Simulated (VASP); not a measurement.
# Li (P1) in VASP: a series of runs

Runs on Li. Level: PBE+D3(BJ). Tasks: single point.

All numbers are computed with VASP 6.6.1; they aren't measurements. Logs are shortened: lines on timing, memory, paths and dates and some standing lists are left out, and cuts for length are marked.

### 1 The cell of the first run

The typed cell holds 16 atoms: a = 7.094 Å, b = 7.094 Å, c = 7.094 Å, α = 90.00°, β = 90.00°, γ = 90.00°.

### 2 Single point, PBE+D3(BJ)

INCAR reads:

```
SYSTEM = Li
PREC = Accurate
ENCUT = 520
EDIFF = 1E-6
ISMEAR = -1
SIGMA = 0.16
LREAL = Auto
LASPH = .True.
NELM = 80
ALGO = Normal
ISIF = 2
LWAVE = .False.
LCHARG = .False.
GGA = PE
IVDW = 12
NBANDS = 38
```

KPOINTS reads:

```
Automatic mesh
0
Gamma
  2 2 2
  0 0 0
```

POSCAR reads:

```
Li
1.0
    7.0944470000      0.0000000000      0.0000000000
    0.0000000000      7.0944470000      0.0000000000
    0.0000000000      0.0000000000      7.0944470000
Li
16
Direct
   -0.0331104031     -0.0776804732      0.0209177685
    0.5342911153     -0.0465293489      0.0436256695
   -0.0242725050      0.5256646501      0.0171119750
   -0.1292419268     -0.0382552720      0.4028220945
    0.2489552745      0.2698871385      0.2188895061
    0.5182504006      0.5020969217     -0.0291777499
    0.5417194603     -0.0268942738      0.5592543013
    0.7717303406      0.2979795324      0.3006153968
   -0.0539858850      0.5371102216      0.4858165830
    0.2267970992      0.6836050787      0.3251698124
    0.1952090135      0.1604917198      0.6736959202
    0.5244806255      0.3672872600      0.5383929149
    0.5622143629      0.6853106380      0.3021377142
    0.7322487574      0.1831009521      0.8683693035
    0.2189036016      0.7707154624      0.7174766405
    0.6829989709      0.7566199311      0.6656191807
```

Potentials or basis: VASP PAW PBE potentials, release 64 (Li_sv).

Launch:

```
$ cat potpaw_PBE.64/Li_sv/POTCAR > POTCAR
$ mpirun -np 1 vasp_std > vasp.out
```

OUTCAR:

```text
SYSTEM = Li
   PREC = Accurate
   ENCUT = 520
   EDIFF = 1E-6
   ISMEAR = -1
   LREAL = Auto
   LASPH = .True.
   NELM = 80
   ISIF = 2
   GGA = PE
   IVDW = 12
 IVDW          = 12

 ion  position               nearest neighbor table
   1  0.967  0.922  0.021-
   2  0.534  0.953  0.044-  14 2.48
   3  0.976  0.526  0.017-
   4  0.871  0.962  0.403-   7 2.59   8 2.59
   5  0.249  0.270  0.219-
   6  0.518  0.502  0.971-
   7  0.542  0.973  0.559-  16 1.98   4 2.59
   8  0.772  0.298  0.301-   9 2.48  12 2.48   4 2.59
   9  0.946  0.537  0.486-   8 2.48  10 2.52
  10  0.227  0.684  0.325-  13 2.39   9 2.52
  11  0.195  0.160  0.674-
  12  0.524  0.367  0.538-   8 2.48
  13  0.562  0.685  0.302-  10 2.39
  14  0.732  0.183  0.868-   2 2.48
  15  0.219  0.771  0.717-
  16  0.683  0.757  0.666-   7 1.98

  LATTYP: Found a simple cubic cell.
 ALAT       =     7.0944470000

  Lattice vectors:

 A1 = (   7.0944470000,   0.0000000000,   0.0000000000)
 A2 = (   0.0000000000,   7.0944470000,   0.0000000000)
 A3 = (   0.0000000000,   0.0000000000,   7.0944470000)

Analysis of symmetry for initial positions (statically):
=====================================================================
 Subroutine PRICEL returns:
 Original cell was already a primitive cell.

 Routine SETGRP: Setting up the symmetry group for a
 simple cubic supercell.

 Subroutine GETGRP returns: Found  1 space group operations
 (whereof  1 operations were pure point group operations)
 out of a pool of 48 trial point group operations.

The static configuration has the point symmetry C_1 .

Analysis of symmetry for dynamics (positions and initial velocities):
=====================================================================
 Subroutine PRICEL returns:
 Original cell was already a primitive cell.

 Routine SETGRP: Setting up the symmetry group for a
 simple cubic supercell.

 Subroutine GETGRP returns: Found  1 space group operations
 (whereof  1 operations were pure point group operations)
 out of a pool of 48 trial point group operations.

The dynamic configuration has the point symmetry C_1 .

 Subroutine INISYM returns: Found  1 space group operations
 (whereof  1 operations are pure point group operations),
 and found     1 'primitive' translations

----------------------------------------------------------------------------------------

                                     Primitive cell

  volume of cell :     357.0719

  direct lattice vectors                    reciprocal lattice vectors
     7.094447000  0.000000000  0.000000000     0.140955313  0.000000000  0.000000000
     0.000000000  7.094447000  0.000000000     0.000000000  0.140955313  0.000000000
     0.000000000  0.000000000  7.094447000     0.000000000  0.000000000  0.140955313

  length of vectors
     7.094447000  7.094447000  7.094447000     0.140955313  0.140955313  0.140955313

  position of ions in fractional coordinates (direct lattice)
     0.966889597  0.922319527  0.020917768
     0.534291115  0.953470651  0.043625670
     0.975727495  0.525664650  0.017111975
     0.870758073  0.961744728  0.402822095
     0.248955274  0.269887139  0.218889506
     0.518250401  0.502096922  0.970822250
[... 8 lines left out ...]
     0.218903602  0.770715462  0.717476641
     0.682998971  0.756619931  0.665619181

  ion indices of the primitive-cell ions
   primitive index   ion index
                 1           1
                 2           2
                 3           3
                 4           4
                 5           5
                 6           6
[... 8 lines left out ...]
                15          15
                16          16

----------------------------------------------------------------------------------------

 KPOINTS: Automatic mesh

Automatic generation of k-mesh.
 Grid dimensions read from file:
 generate k-points for:    2    2    2

 Generating k-lattice:

  Cartesian coordinates                     Fractional coordinates (reciprocal lattice)
     0.070477657  0.000000000  0.000000000     0.500000000  0.000000000  0.000000000
     0.000000000  0.070477657  0.000000000     0.000000000  0.500000000  0.000000000
     0.000000000  0.000000000  0.070477657     0.000000000  0.000000000  0.500000000

  Length of vectors
     0.070477657  0.070477657  0.070477657

  Shift w.r.t. Gamma in fractional coordinates (k-lattice)
     0.000000000  0.000000000  0.000000000

 Subroutine IBZKPT returns following result:
 ===========================================

 Found      8 irreducible k-points:

 Following reciprocal coordinates:
            Coordinates               Weight
  0.000000  0.000000  0.000000      1.000000
  0.500000  0.000000  0.000000      1.000000
  0.000000  0.500000  0.000000      1.000000
  0.000000  0.000000  0.500000      1.000000
  0.500000  0.500000  0.000000      1.000000
  0.000000  0.500000  0.500000      1.000000
  0.500000  0.000000  0.500000      1.000000
  0.500000  0.500000  0.500000      1.000000
   k-points           NKPTS =      8   k-points in BZ     NKDIM =      8   number of bands    NBANDS=     38
   number of dos      NEDOS =    301   number of ions     NIONS =     16
   total plane-waves  NPLWV = 157464
   dimension x,y,z NGX =    54 NGY =   54 NGZ =   54
   dimension x,y,z NGXF=   108 NGYF=  108 NGZF=  108
   ions per type =              16
   NGX,Y,Z   is equivalent  to a cutoff of  12.65, 12.65, 12.65 a.u.
   NGXF,Y,Z  is equivalent  to a cutoff of  25.31, 25.31, 25.31 a.u.
 SYSTEM =  Li
   PREC   = accura    normal or accurate (medium, high low for compatibility)
   ISTART =      0    job   : 0-new  1-cont  2-samecut
   ICHARG =      2    charge: 1-file 2-atom 10-const
   ISPIN  =      1    spin polarized calculation?
   LNONCOLLINEAR =      F non collinear calculations
   LSORBIT =      F    spin-orbit coupling
   LASPH  =      T    aspherical Exc in radial PAW
   ENCUT  =  520.0 eV  38.22 Ry    6.18 a.u.  13.19 13.19 13.19*2*pi/ulx,y,z
   NELM   =     80;   NELMIN=  2; NELMDL= -5     # of ELM steps
   EDIFF  = 0.1E-05   stopping-criterion for ELM
   LREAL  =      T    real-space projection
   EDIFFG = 0.1E-04   stopping-criterion for IOM
   NSW    =      0    number of steps for IOM
[... 5 lines left out ...]
   TEBEG  =    0.0;   TEEND  =   0.0 temperature during run
   PSTRESS=    0.0 pullay stress
   NELECT =      48.0000    total number of electrons
   NUPDOWN=      -1.0000    fix difference up-down
   EMIN   =  10.00;   EMAX   =-10.00  energy-range for DOS
   EFERMI =   0.00;   METHOD = LEGACY
   ISMEAR =    -1;   SIGMA  =   0.16  broadening in eV -4-tet -1-fermi 0-gaus
   EFERMI_NEDOS =   21; number of points for ismear=-14 and -15
   IALGO  =     38    algorithm
   IMIX   =      4    mixing-type and parameters
     AMIX     =   0.40;   BMIX     =  1.00
     AMIX_MAG =   1.60;   BMIX_MAG =  1.00
  volume/ion in A,a.u.               =      22.32       150.60
  Fermi-wavevector in a.u.,A,eV,Ry     =   0.838629  1.584780  9.568965  0.703299
  Thomas-Fermi vector in A             =   1.952715
   LORBIT       =      0    0 simple, 1 ext, 2 COOP (PROOUT), +10 PAW based schemes
   GGA     = PE    functional components
   LHFCALC =     F    Hartree Fock is set to
   AEXX    =    0.0000 exact exchange contribution
   IVDW    =    12    specifies the selected vdW correction
   LEPSILON=     F    determine dielectric tensor
   LRPA    =     F    only Hartree local field effects (RPA)
 non-spin polarized calculation
  energy-cutoff  :      520.00
  volume of cell :      357.07
 maximum number of plane-waves:      9771
 NGX is ok and might be reduce to    54

 number of electron      47.9999990 magnetization

 Free energy of the ion-electron system (eV)
  ---------------------------------------------------
  ext. energy  EPLUGINS =         0.00000000
  ---------------------------------------------------
  free energy    TOTEN  =       -27.83253902 eV

  energy without entropy =      -27.13943267  energy(sigma->0) =      -27.48598584

 E-fermi :   0.2084     XC(G=0):  -6.7729

 val. band max:        0.2036279635   @ k =   0.5000   0.0000   0.5000
 cond. band min:       0.2331739824   @ k =   0.5000   0.0000   0.5000
 fundamental gap:      0.0295460189
 Fermi energy:         0.2084376038

 k-point     1 :       0.0000    0.0000    0.0000
  band No.  band energies     occupation
      1     -46.9021      2.00000
      2     -46.6602      2.00000
      3     -46.6545      2.00000
      4     -46.6510      2.00000
      5     -46.5511      2.00000
      6     -46.5477      2.00000
[... 28 lines left out ...]
     35       2.9954      0.00000
     36       3.4344      0.00000

 k-point     2 :       0.5000    0.0000    0.0000
  band No.  band energies     occupation
      1     -46.9021      2.00000
      2     -46.6601      2.00000
      3     -46.6545      2.00000
      4     -46.6509      2.00000
      5     -46.5510      2.00000
      6     -46.5475      2.00000
[... 28 lines left out ...]
     35       3.2752      0.00000
     36       3.4897      0.00000

 k-point     3 :       0.0000    0.5000    0.0000
  band No.  band energies     occupation
      1     -46.9021      2.00000
      2     -46.6599      2.00000
      3     -46.6549      2.00000
      4     -46.6508      2.00000
      5     -46.5508      2.00000
      6     -46.5478      2.00000
[... 28 lines left out ...]
     35       3.1508      0.00000
     36       3.4752      0.00000
[... 118 lines left out ...]
 k-point     7 :       0.5000    0.0000    0.5000
  band No.  band energies     occupation
      1     -46.9020      2.00000
      2     -46.6601      2.00000
      3     -46.6544      2.00000
      4     -46.6509      2.00000
      5     -46.5508      2.00000
      6     -46.5476      2.00000
[... 28 lines left out ...]
     35       3.8294      0.00000
     36       4.1567      0.00000

 k-point     8 :       0.5000    0.5000    0.5000
  band No.  band energies     occupation
      1     -46.9020      2.00000
      2     -46.6599      2.00000
      3     -46.6548      2.00000
      4     -46.6508      2.00000
      5     -46.5506      2.00000
      6     -46.5478      2.00000
[... 28 lines left out ...]
     35       3.1769      0.00000
     36       3.3652      0.00000
 [bands above 36 left out]

------------------------ aborting loop because EDIFF is reached ----------------------------------------

 Edisp (eV)   -2.46480

 E8    (eV) :    -1.0321

  FORCE on cell =-STRESS in cart. coord.  units (eV):
  Direction    XX          YY          ZZ          XY          YZ          ZX
  --------------------------------------------------------------------------------------
  -------------------------------------------------------------------------------------
  Total      -2.38277    -0.28186    -3.67148    -0.41819    -1.61426    -2.02004
  in kB     -10.69148    -1.26471   -16.47388    -1.87639    -7.24318    -9.06390
  external pressure =       -9.48 kB  Pullay stress =        0.00 kB

 VOLUME and BASIS-vectors are now :
 -----------------------------------------------------------------------------
  energy-cutoff  :      520.00
  volume of cell :      357.07
      direct lattice vectors                 reciprocal lattice vectors
     7.094447000  0.000000000  0.000000000     0.140955313  0.000000000  0.000000000
     0.000000000  7.094447000  0.000000000     0.000000000  0.140955313  0.000000000
     0.000000000  0.000000000  7.094447000     0.000000000  0.000000000  0.140955313

 POSITION                                       TOTAL-FORCE (eV/Angst)
 -----------------------------------------------------------------------------------
      6.85955      6.54335      0.14840         0.101528     -0.019925      0.036744
      3.79050      6.76435      0.30950        -0.458728     -0.032655      0.093080
      6.92225      3.72930      0.12140        -0.131962     -0.085147     -0.117953
      6.17755      6.82305      2.85780         0.567455     -0.102481     -0.000826
      1.76620      1.91470      1.55290         0.027866     -0.238235      0.057002
      3.67670      3.56210      6.88745        -0.212031      0.038377     -0.168756
[... 8 lines left out ...]
      1.55300      5.46780      5.09010         0.182500     -0.301255      0.168998
      4.84550      5.36780      4.72220         0.783450     -1.201579      1.132401
 -----------------------------------------------------------------------------------
    total drift:                               -0.004340      0.010528     -0.001811

  FREE ENERGIE OF THE ION-ELECTRON SYSTEM (eV)
  ---------------------------------------------------
  free  energy   TOTEN  =       -30.2973390055 eV

  energy  without entropy=      -29.6042326471  energy(sigma->0) =      -29.95078583
```

Run time: 3.1 min. Hardware: 1 thread of Intel Xeon Platinum 8488C (Sapphire Rapids), shared host; peak memory 0.37 GiB.

What came out:

| Quantity | Value |
| --- | --- |
| Free energy | -30.2973 eV |
| Largest force | 1.828 eV/Å |
| Band gap on the k mesh | zero (bands 24 and 25 overlap by 0.67 eV) |
| Dispersion energy per atom | -0.154 eV |

Forces on the atoms (eV/Å):
```
Li   0.102 -0.020  0.037
Li  -0.459 -0.033  0.093
Li  -0.132 -0.085 -0.118
Li   0.567 -0.102 -0.001
Li   0.028 -0.238  0.057
Li  -0.212  0.038 -0.169
Li  -1.051  1.203 -0.557
Li  -0.114 -0.261 -0.688
Li  -0.072 -0.088  0.439
Li  -0.106  0.323 -0.221
Li  -0.298  0.275  0.095
Li  -0.332  0.359  0.334
Li   0.776 -0.210 -0.057
Li   0.337  0.342 -0.545
Li   0.182 -0.301  0.169
Li   0.783 -1.202  1.132
```

Levels at points of the mesh, in eV from the Fermi level:
```csv
k point,band 19,band 20,band 21,band 22,band 23,band 24,band 25,band 26,band 27,band 28
"(0.00, 0.00, 0.00)",-1.09,-1.03,-0.97,-0.85,-0.84,0.37,0.52,0.60,0.67,0.75
"(0.50, 0.00, 0.00)",-0.80,-0.69,-0.54,-0.51,-0.46,-0.31,-0.21,-0.03,1.01,1.19
"(0.00, 0.50, 0.00)",-0.71,-0.63,-0.54,-0.48,-0.40,-0.32,-0.30,-0.26,1.08,1.31
"(0.00, 0.00, 0.50)",-0.68,-0.62,-0.57,-0.52,-0.45,-0.35,-0.28,-0.14,1.19,1.23
"(0.50, 0.50, 0.00)",-2.09,-1.95,-0.43,-0.16,-0.07,0.05,0.19,0.41,0.46,0.85
"(0.00, 0.50, 0.50)",-2.08,-1.97,-0.31,-0.17,-0.03,0.08,0.17,0.36,0.48,0.63
"(0.50, 0.00, 0.50)",-2.09,-1.93,-0.38,-0.13,0.00,0.02,0.16,0.34,0.48,0.57
"(0.50, 0.50, 0.50)",-1.67,-1.61,-1.50,-1.49,-1.35,-1.22,1.60,1.63,2.00,2.13
```

Caveat: the k points lie up to 0.44 Å⁻¹ apart, too coarse for converged energies and pressures of a metal; the cutoff is under 1.25 times the usual one of these potentials, so pressure, stress and relaxed cells hold a basis-set (Pulay) error; forces of over 1 eV/Å act on the atoms, so gaps and moduli don't describe the material at rest.

### 3 Single point, PBE+D3(BJ)

INCAR reads:

```
PREC = Accurate
ENCUT = 520
EDIFF = 1E-6
ISMEAR = -1
SIGMA = 0.16
LREAL = Auto
LASPH = T
NELM = 100
ALGO = Normal
ISIF = 2
LWAVE = F
LCHARG = F
GGA = PE
IVDW = 12
NBANDS = 38
```

KPOINTS reads:

```
regular mesh
0
Gamma
  2 2 2
```

POSCAR reads:

```
Li
1.0
    7.0944470000      0.0000000000      0.0000000000
    0.0000000000      7.0944470000      0.0000000000
    0.0000000000      0.0000000000      7.0944470000
Li
16
Direct
   -0.0660657554     -0.1563335380     -0.0408488498
    0.4001298480      0.0900986363      0.0333218361
    0.0276131459      0.4503240351     -0.2780907377
   -0.0402709330      0.0422302119      0.2539450925
    0.0252028100      0.2240202795     -0.0161393834
    0.3845401904      0.5018150111     -0.1773358797
    0.5433263509     -0.0875473451      0.3839763691
    0.6711446290      0.2344227816      0.0371135340
   -0.0360281781      0.4744132982      0.4219920171
    0.1341753628      0.6476614738      0.1258449038
    0.2499842482     -0.0031996856      0.7574233763
    0.3340922837      0.3006153968      0.4155503593
    0.7047201847      0.7268219778      0.0955677025
    0.8263223335      0.1536835782      0.5671618944
    0.1285935324      0.8503552144      0.4714109500
    0.6796442344      0.6116896779      0.7280341935
```

Potentials or basis: VASP PAW PBE potentials, release 64 (Li_sv).

Launch:

```
$ cat potpaw_PBE.64/Li_sv/POTCAR > POTCAR
$ mpirun -np 1 vasp_std > vasp.out
```

Run time: 3.1 min. Hardware: 1 thread of Intel Xeon Platinum 8488C (Sapphire Rapids), shared host; peak memory 0.37 GiB.

The run converged. Its results:

```
Free energy                : -28.3898 eV
Largest force              : 1.646 eV/Å
Band gap on the k mesh     : zero (bands 24 and 25 overlap by 0.65 eV)
Dispersion energy per atom : -0.154 eV
```

Forces on the atoms (eV/Å):
```
Li   0.492  0.671 -1.420
Li  -0.657 -0.586  0.630
Li   0.301  0.277  0.820
Li  -0.019  0.058  0.171
Li   0.405  0.490 -0.055
Li  -0.526 -0.196  0.243
Li  -0.038 -0.059  0.191
Li   0.633  0.690  0.011
Li  -0.535  0.208 -1.232
Li   0.738 -0.357  0.056
Li   0.031 -0.004 -0.317
Li   0.032 -0.007 -0.015
Li  -0.929 -0.704  0.743
Li  -0.416 -0.224  0.679
Li  -0.016 -0.586  0.089
Li   0.505  0.328 -0.593
```

Levels at points of the mesh, in eV from the Fermi level:
```csv
k point,band 20,band 21,band 22,band 23,band 24,band 25,band 26,band 27,band 28,band 29
"(0.00, 0.00, 0.00)",-0.98,-0.97,-0.86,-0.79,0.38,0.57,0.63,0.90,1.05,1.19
"(0.50, 0.00, 0.00)",-0.78,-0.59,-0.48,-0.40,-0.22,-0.13,0.11,0.87,1.10,1.37
"(0.00, 0.50, 0.00)",-0.61,-0.53,-0.53,-0.44,-0.37,-0.27,-0.14,1.28,1.40,1.51
"(0.00, 0.00, 0.50)",-0.70,-0.67,-0.51,-0.37,-0.35,-0.19,-0.11,1.17,1.33,1.47
"(0.50, 0.50, 0.00)",-1.87,-0.32,-0.14,-0.07,-0.02,0.05,0.23,0.51,0.78,1.58
"(0.00, 0.50, 0.50)",-1.94,-0.46,-0.19,-0.10,-0.01,0.25,0.40,0.69,0.82,1.46
"(0.50, 0.00, 0.50)",-1.87,-0.57,-0.32,-0.29,0.19,0.29,0.37,0.74,1.08,1.37
"(0.50, 0.50, 0.50)",-1.61,-1.56,-1.45,-1.30,-1.08,1.49,1.66,1.73,2.10,2.16
```

Caveat: the k points lie up to 0.44 Å⁻¹ apart, too coarse for converged energies and pressures of a metal; the cutoff is under 1.25 times the usual one of these potentials, so pressure, stress and relaxed cells hold a basis-set (Pulay) error; forces of over 1 eV/Å act on the atoms, so gaps and moduli don't describe the material at rest.

[end of part 1 of 2]

The gap in the log of VASP goes by the Fermi energy; the results here count the filled bands.